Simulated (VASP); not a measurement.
# TiO2 (P4_2/mnm) in VASP: further runs

TiO2 is run at these levels: r2SCAN; tasks: relaxation of cell and atoms.

Everything below comes from runs of VASP 6.6.1. Logs are shortened: lines on timing, memory, paths and dates and some standing lists are left out, and cuts for length are marked.

## 1. The cell of the first run

It takes space group P4_2/mnm (No. 136, tetragonal). The conventional cell has a = 4.592 Å, b = 4.592 Å, c = 2.957 Å, α = 90.00°, β = 90.00°, γ = 90.00°. Within 2.6 Å of Ti (site symmetry mmm) lie 6 O at 1.95 to 1.98 Å. Within 2.6 Å of O (site symmetry m2m) lie 3 Ti at 1.95 to 1.98 Å and 1 O at 2.53 Å.

## 2. Relaxation of cell and atoms, r2SCAN

File POSCAR:

```
TiO2
1.0
    4.5922000000      0.0000000000      0.0000000000
    0.0000000000      4.5922000000      0.0000000000
    0.0000000000      0.0000000000      2.9574000000
Ti O
2 4
Direct
    0.0000000000      0.0000000000      0.0000000000
    0.5000000000      0.5000000000      0.5000000000
    0.3049600000      0.3049600000      0.0000000000
    0.1950400000      0.8049600000      0.5000000000
    0.6950400000      0.6950400000      0.0000000000
    0.8049600000      0.1950400000      0.5000000000
```

File INCAR.step1:

```
ALGO = Normal
EDIFF = 1E-4
ENCUT = 600
GGA = PE
ISMEAR = 0
LASPH = T
LCHARG = F
LREAL = F
LWAVE = T
NELM = 60
PREC = Accurate
SIGMA = 0.02
```

File INCAR.step2:

```
ALGO = Normal
EDIFF = 1E-6
EDIFFG = -0.005
ENCUT = 600
IBRION = 2
ISIF = 3
ISMEAR = 0
ISTART = 1
LASPH = T
LCHARG = F
LMIXTAU = T
LREAL = F
LWAVE = F
METAGGA = R2SCAN
NELM = 60
NSW = 100
PREC = Accurate
SIGMA = 0.02
```

File KPOINTS:

```
k-points
0
Gamma
  6 6 10
```

Potentials or basis: VASP PAW PBE potentials, release 64 (Ti_sv, O).

Run with:

```console
> cat potpaw_PBE.64/Ti_sv/POTCAR potpaw_PBE.64/O/POTCAR > POTCAR
> cp INCAR.step1 INCAR
> mpirun -np 1 vasp_std > vasp.out
> cp INCAR.step2 INCAR
> mpirun -np 1 vasp_std > vasp.out
```

OUTCAR:

```text
EDIFF = 1E-6
   EDIFFG = -0.005
   ENCUT = 600
   IBRION = 2
   ISIF = 3
   ISMEAR = 0
   ISTART = 1
   LASPH = T
   LREAL = F
   METAGGA = R2SCAN
   NELM = 60
   NSW = 100
   PREC = Accurate

 ion  position               nearest neighbor table
   1  0.000  0.000  0.000-   4 1.95   6 1.95   4 1.95   6 1.95   5 1.98   3 1.98
   2  0.500  0.500  0.500-   3 1.95   5 1.95   3 1.95   5 1.95   4 1.98   6 1.98
   3  0.305  0.305  0.000-   2 1.95   2 1.95   1 1.98
   4  0.195  0.805  0.500-   1 1.95   1 1.95   2 1.98
   5  0.695  0.695  0.000-   2 1.95   2 1.95   1 1.98
   6  0.805  0.195  0.500-   1 1.95   1 1.95   2 1.98

  LATTYP: Found a simple tetragonal cell.
 ALAT       =     4.5922000000
 C/A-ratio  =     0.6440050520

  Lattice vectors:

 A1 = (   4.5922000000,   0.0000000000,   0.0000000000)
 A2 = (   0.0000000000,   4.5922000000,   0.0000000000)
 A3 = (   0.0000000000,   0.0000000000,   2.9574000000)

Analysis of symmetry for initial positions (statically):
=====================================================================
 Subroutine PRICEL returns:
 Original cell was already a primitive cell.

 Routine SETGRP: Setting up the symmetry group for a
 simple tetragonal supercell.

 Subroutine GETGRP returns: Found 16 space group operations
 (whereof  8 operations were pure point group operations)
 out of a pool of 16 trial point group operations.

The static configuration has the point symmetry D_2h.
 The point group associated with its full space group is D_4h.

Analysis of symmetry for dynamics (positions and initial velocities):
=====================================================================
 Subroutine PRICEL returns:
 Original cell was already a primitive cell.

 Routine SETGRP: Setting up the symmetry group for a
 simple tetragonal supercell.

 Subroutine GETGRP returns: Found 16 space group operations
 (whereof  8 operations were pure point group operations)
 out of a pool of 16 trial point group operations.

The dynamic configuration has the point symmetry D_2h.
 The point group associated with its full space group is D_4h.

 Subroutine INISYM returns: Found 16 space group operations
 (whereof  8 operations are pure point group operations),
 and found     1 'primitive' translations

----------------------------------------------------------------------------------------

                                     Primitive cell

  volume of cell :      62.3665

  direct lattice vectors                    reciprocal lattice vectors
     4.592200000  0.000000000  0.000000000     0.217760550  0.000000000  0.000000000
     0.000000000  4.592200000  0.000000000     0.000000000  0.217760550  0.000000000
     0.000000000  0.000000000  2.957400000     0.000000000  0.000000000  0.338134848

  length of vectors
     4.592200000  4.592200000  2.957400000     0.217760550  0.217760550  0.338134848

  position of ions in fractional coordinates (direct lattice)
     0.000000000  0.000000000  0.000000000
     0.500000000  0.500000000  0.500000000
     0.304960000  0.304960000  0.000000000
     0.195040000  0.804960000  0.500000000
     0.695040000  0.695040000  0.000000000
     0.804960000  0.195040000  0.500000000

  ion indices of the primitive-cell ions
   primitive index   ion index
                 1           1
                 2           2
                 3           3
                 4           4
                 5           5
                 6           6

----------------------------------------------------------------------------------------

 KPOINTS: k-points

Automatic generation of k-mesh.
 Grid dimensions read from file:
 generate k-points for:    6    6   10

 Generating k-lattice:

  Cartesian coordinates                     Fractional coordinates (reciprocal lattice)
     0.036293425  0.000000000  0.000000000     0.166666667  0.000000000  0.000000000
     0.000000000  0.036293425  0.000000000     0.000000000  0.166666667  0.000000000
     0.000000000  0.000000000  0.033813485     0.000000000  0.000000000  0.100000000

  Length of vectors
     0.036293425  0.036293425  0.033813485

  Shift w.r.t. Gamma in fractional coordinates (k-lattice)
     0.000000000  0.000000000  0.000000000

 Subroutine IBZKPT returns following result:
 ===========================================

 Found     60 irreducible k-points:

 Following reciprocal coordinates:
            Coordinates               Weight
  0.000000  0.000000  0.000000      1.000000
  0.166667  0.000000  0.000000      4.000000
  0.333333  0.000000  0.000000      4.000000
  0.500000  0.000000  0.000000      2.000000
  0.166667  0.166667  0.000000      4.000000
  0.333333  0.166667  0.000000      8.000000
[... 16 lines left out ...]
  0.333333  0.000000  0.200000      8.000000
  0.500000  0.000000  0.200000      4.000000
 [... further k-points ...]
   k-points           NKPTS =     60   k-points in BZ     NKDIM =     60   number of bands    NBANDS=     28
   number of dos      NEDOS =    301   number of ions     NIONS =      6
   total plane-waves  NPLWV =  38400
   dimension x,y,z NGX =    40 NGY =   40 NGZ =   24
   dimension x,y,z NGXF=    80 NGYF=   80 NGZF=   48
   ions per type =               2   4
   NGX,Y,Z   is equivalent  to a cutoff of  14.48, 14.48, 13.49 a.u.
   NGXF,Y,Z  is equivalent  to a cutoff of  28.96, 28.96, 26.98 a.u.
 SYSTEM =  unknown system
   PREC   = accura    normal or accurate (medium, high low for compatibility)
   ISTART =      1    job   : 0-new  1-cont  2-samecut
   ICHARG =      0    charge: 1-file 2-atom 10-const
   ISPIN  =      1    spin polarized calculation?
   LNONCOLLINEAR =      F non collinear calculations
   LSORBIT =      F    spin-orbit coupling
   LASPH  =      T    aspherical Exc in radial PAW
   ENCUT  =  600.0 eV  44.10 Ry    6.64 a.u.   9.17  9.17  5.91*2*pi/ulx,y,z
   NELM   =     60;   NELMIN=  2; NELMDL=  0     # of ELM steps
   EDIFF  = 0.1E-05   stopping-criterion for ELM
   LREAL  =      F    real-space projection
   EDIFFG = -.5E-02   stopping-criterion for IOM
   NSW    =    100    number of steps for IOM
   IBRION =      2    ionic relax: 0-MD 1-quasi-New 2-CG
   NFREE  =      1    steps in history (QN), initial steepest desc. (CG)
   ISIF   =      3    stress and relaxation
   ISYM   =      2    0-nonsym 1-usesym 2-fastsym
   POTIM  = 0.5000    time-step for ionic-motion
   TEBEG  =    0.0;   TEEND  =   0.0 temperature during run
   PSTRESS=    0.0 pullay stress
   NELECT =      48.0000    total number of electrons
   NUPDOWN=      -1.0000    fix difference up-down
   EMIN   =  10.00;   EMAX   =-10.00  energy-range for DOS
   EFERMI =   0.00;   METHOD = LEGACY
   ISMEAR =     0;   SIGMA  =   0.02  broadening in eV -4-tet -1-fermi 0-gaus
   EFERMI_NEDOS =   21; number of points for ismear=-14 and -15
   IALGO  =     38    algorithm
   IMIX   =      4    mixing-type and parameters
     AMIX     =   0.40;   BMIX     =  1.00
     AMIX_MAG =   1.60;   BMIX_MAG =  1.00
  volume/ion in A,a.u.               =      10.39        70.15
  Fermi-wavevector in a.u.,A,eV,Ry     =   1.500277  2.835112 30.624403  2.250830
  Thomas-Fermi vector in A             =   2.611798
   LORBIT       =      0    0 simple, 1 ext, 2 COOP (PROOUT), +10 PAW based schemes
   METAGGA = R2SCAN    functional components
   LHFCALC =     F    Hartree Fock is set to
   AEXX    =    0.0000 exact exchange contribution
   IVDW    =     0    specifies the selected vdW correction
   LEPSILON=     F    determine dielectric tensor
   LRPA    =     F    only Hartree local field effects (RPA)
 conjugate gradient relaxation of ions
 non-spin polarized calculation
 Gauss-broadening in eV      SIGMA  =   0.02
  energy-cutoff  :      600.00
  volume of cell :       62.37
 maximum number of plane-waves:      2102
 NGX is ok and might be reduce to    40

--------------------------------------- Ionic step        1  -------------------------------------------

 number of electron      47.9999989 magnetization

 Free energy of the ion-electron system (eV)
  ---------------------------------------------------
  ext. energy  EPLUGINS =         0.00000000
  ---------------------------------------------------
  free energy    TOTEN  =       -69.80560608 eV

  energy without entropy =      -69.80560608  energy(sigma->0) =      -69.80560608

------------------------ aborting loop because EDIFF is reached ----------------------------------------

  FORCE on cell =-STRESS in cart. coord.  units (eV):
  Direction    XX          YY          ZZ          XY          YZ          ZX
  --------------------------------------------------------------------------------------
  -------------------------------------------------------------------------------------
  Total        0.4468981      0.4468981      0.4918304     -0.0000000      0.0000000      0.0000000
  in kB       11.4806754     11.4806754     12.6349733     -0.0000000      0.0000000      0.0000000
  external PRESSURE =      11.8654414 kB  Pullay stress =       0.0000000 kB
[... 145 lines left out ...]
  energy  without entropy=      -69.8070052279  energy(sigma->0) =      -69.80700523

--------------------------------------- Ionic step        5  -------------------------------------------

 number of electron      47.9999987 magnetization

 Free energy of the ion-electron system (eV)
  ---------------------------------------------------
  ext. energy  EPLUGINS =         0.00000000
  ---------------------------------------------------
  free energy    TOTEN  =       -69.80707926 eV

  energy without entropy =      -69.80707926  energy(sigma->0) =      -69.80707926

 E-fermi :   4.7821     XC(G=0): -12.1346

 val. band max:        4.5090774897   @ k =   0.0000   0.0000   0.0000
 cond. band min:       6.7236521417   @ k =   0.0000   0.0000   0.0000
 fundamental gap:      2.2145746520
 Fermi energy:         4.7821155006

 k-point     1 :       0.0000    0.0000    0.0000
  band No.  band energies     occupation
      1     -54.6556      2.00000
      2     -54.6381      2.00000
      3     -29.9182      2.00000
      4     -29.9182      2.00000
      5     -29.7430      2.00000
      6     -29.7430      2.00000
[... 733 lines left out ...]
     27       7.9935      0.00000
     28       7.9935      0.00000

 [... further k-points ...]

------------------------ aborting loop because EDIFF is reached ----------------------------------------

  FORCE on cell =-STRESS in cart. coord.  units (eV):
  Direction    XX          YY          ZZ          XY          YZ          ZX
  --------------------------------------------------------------------------------------
  -------------------------------------------------------------------------------------
  Total        0.0023749      0.0023749     -0.0170044      0.0000000      0.0000000      0.0000000
  in kB        0.0607338      0.0607338     -0.4348600      0.0000000      0.0000000      0.0000000
  external PRESSURE =      -0.1044641 kB  Pullay stress =       0.0000000 kB
[... 21 lines left out ...]
  FREE ENERGIE OF THE ION-ELECTRON SYSTEM (eV)
  ---------------------------------------------------
  free  energy   TOTEN  =       -69.8070792637 eV

  energy  without entropy=      -69.8070792637  energy(sigma->0) =      -69.80707926

 reached required accuracy - stopping structural energy minimisation
```

It took 9.2 min on 1 thread of Intel Xeon 6975P-C (Granite Rapids), shared host; peak memory 0.27 GiB.

Results:

```
Free energy                           : -69.8071 eV
Relaxed volume                        : 10.44 Å³/atom
Relaxed cell                          : a = 4.600 Å, b = 4.600 Å, c = 2.961 Å, α = 90.00°, β = 90.00°, γ = 90.00°
Space group after relaxing (to 0.1 Å) : P4_2/mnm (No. 136)
Energy gained by relaxing             : 0.2 meV/atom
Ionic steps                           : 5
Pressure after relaxing               : 0.0 GPa
Band gap on the k mesh                : 2.21 eV
```

Forces on the atoms (eV/Å):
```
Ti   0.000  0.000  0.000
Ti   0.000  0.000  0.000
O    0.002  0.002  0.000
O   -0.002  0.002  0.000
O   -0.002 -0.002  0.000
O    0.002 -0.002  0.000
```

The path:
| step | energy change (eV) | largest force (eV/Å) | pressure (GPa) | volume (Å³) |
| --- | --- | --- | --- | --- |
| 1 | 0.0000 | 0.0808 | 1.19 | 62.37 |
| 2 | 0.0011 | 0.0579 | -1.74 | 63.06 |
| 3 | -0.0014 | 0.0201 | -0.06 | 62.66 |
| 4 | -0.0014 | 0.0183 | -0.09 | 62.67 |
| 5 | -0.0015 | 0.0022 | -0.01 | 62.65 |

Final structure:
```xyz
6
Lattice="4.6001 0.0000 0.0000 0.0000 4.6001 0.0000 0.0000 0.0000 2.9607" Properties=species:S:1:pos:R:3 pbc="T T T"
Ti    0.0000    0.0000    0.0000
Ti    2.3000    2.3000    1.4804
O     1.4010    1.4010    2.9607
O     0.8991    3.7010    1.4804
O     3.1991    3.1991    0.0000
O     3.7010    0.8991    1.4804
```

Levels at points of the mesh, in eV from the valence-band top:
```csv
k point,band 22,band 23,band 24,band 25,band 26,band 27
"(0.00, 0.00, 0.00)",-0.49,-0.49,0.00,2.21,2.54,2.76
"(0.50, 0.00, 0.00)",-1.71,-0.77,-0.77,2.90,2.90,3.38
"(0.50, 0.50, 0.00)",-1.39,-1.13,-1.13,2.25,2.25,2.88
"(0.00, 0.00, 0.50)",-2.40,-1.48,-1.48,3.32,3.32,3.56
"(0.50, 0.00, 0.50)",-2.07,-1.09,-1.09,2.28,2.28,3.58
"(0.50, 0.50, 0.50)",-1.31,-0.72,-0.72,2.95,2.95,3.58
```

Caveat: the PAW data sets were made with another functional, which shifts forces and pressure a little. A k mesh can miss the band edges.

## 3. Relaxation of cell and atoms, r2SCAN

File POSCAR:

```
TiO2
1.0
    4.5969450477      0.0000000000      0.0000000000
    0.0000000000      4.5969450477      0.0000000000
    0.0000000000      0.0000000000      2.9535430797
Ti O
2 4
Direct
    0.0000000000      0.0000000000      0.0000000000
    0.5000000000      0.5000000000      0.5000000000
    0.3046314516      0.3046314516      0.0000000000
    0.1953685484      0.8046314516      0.5000000000
    0.6953685484      0.6953685484      0.0000000000
    0.8046314516      0.1953685484      0.5000000000
```

File INCAR.step1:

```
PREC = Accurate
ENCUT = 600
ISMEAR = 0
SIGMA = 0.01
LREAL = F
LASPH = T
NELM = 80
GGA = PE
ALGO = Normal
EDIFF = 1E-4
LWAVE = T
LCHARG = F
```

File INCAR.step2:

```
PREC = Accurate
ENCUT = 600
EDIFF = 1E-6
ISMEAR = 0
SIGMA = 0.01
LREAL = F
LASPH = T
NELM = 80
ALGO = Normal
ISIF = 3
LWAVE = F
LCHARG = F
METAGGA = R2SCAN
LMIXTAU = T
IBRION = 2
NSW = 80
EDIFFG = -0.001
ISTART = 1
```

File KPOINTS:

```
regular mesh
0
Gamma
  6 6 10
```

Potentials or basis: VASP PAW PBE potentials, release 64 (Ti_sv, O).

Run with:

```console
> cat potpaw_PBE.64/Ti_sv/POTCAR potpaw_PBE.64/O/POTCAR > POTCAR
> cp INCAR.step1 INCAR
> mpirun -np 1 vasp_std > vasp.out
> cp INCAR.step2 INCAR
> mpirun -np 1 vasp_std > vasp.out
```

Run time: 11 min. Hardware: 1 thread of Intel Xeon 6975P-C (Granite Rapids), shared host; peak memory 0.27 GiB.

It converged, with:

- Free energy: -69.8072 eV
- Relaxed volume: 10.44 Å³/atom
- Relaxed cell: a = 4.600 Å, b = 4.600 Å, c = 2.960 Å, α = 90.00°, β = 90.00°, γ = 90.00°
- Space group after relaxing (to 0.1 Å): P4_2/mnm (No. 136)
- Energy gained by relaxing: 0.1 meV/atom
- Ionic steps: 7
- Pressure after relaxing: 0.0 GPa
- Band gap on the k mesh: 2.21 eV

Step by step:
```
step  energy change (eV)  largest force (eV/Å)  pressure (GPa)  volume (Å³)
   1              0.0000                0.0259            1.65        62.41
   2              0.0063                0.0711           -2.92        63.38
   3             -0.0007                0.0031           -0.06        62.68
   4             -0.0007                0.0039           -0.03        62.67
   5             -0.0007                0.0010           -0.04        62.66
   6             -0.0007                0.0000           -0.03        62.66
   7             -0.0007                0.0006            0.00        62.64
```

Final structure:
```xyz
6
Lattice="4.6001 0.0000 0.0000 0.0000 4.6001 0.0000 0.0000 0.0000 2.9602" Properties=species:S:1:pos:R:3 pbc="T T T"
Ti    4.6001    4.6001    2.9602
Ti    2.3000    2.3000    1.4801
O     1.4009    1.4009    2.9602
O     0.8991    3.7010    1.4801
O     3.1992    3.1992    0.0000
O     3.7010    0.8991    1.4801
```

Levels at points of the mesh, in eV from the valence-band top:
```csv
k point,band 22,band 23,band 24,band 25,band 26,band 27
"(0.00, 0.00, 0.00)",-0.49,-0.49,0.00,2.21,2.54,2.76
"(0.50, 0.00, 0.00)",-1.71,-0.77,-0.77,2.90,2.90,3.39
"(0.50, 0.50, 0.00)",-1.39,-1.13,-1.13,2.25,2.25,2.88
"(0.00, 0.00, 0.50)",-2.40,-1.48,-1.48,3.32,3.32,3.56
"(0.50, 0.00, 0.50)",-2.07,-1.09,-1.09,2.28,2.28,3.58
"(0.50, 0.50, 0.50)",-1.31,-0.72,-0.72,2.95,2.95,3.58
```

Caveat: the PAW data sets were made with another functional, which shifts forces and pressure a little.
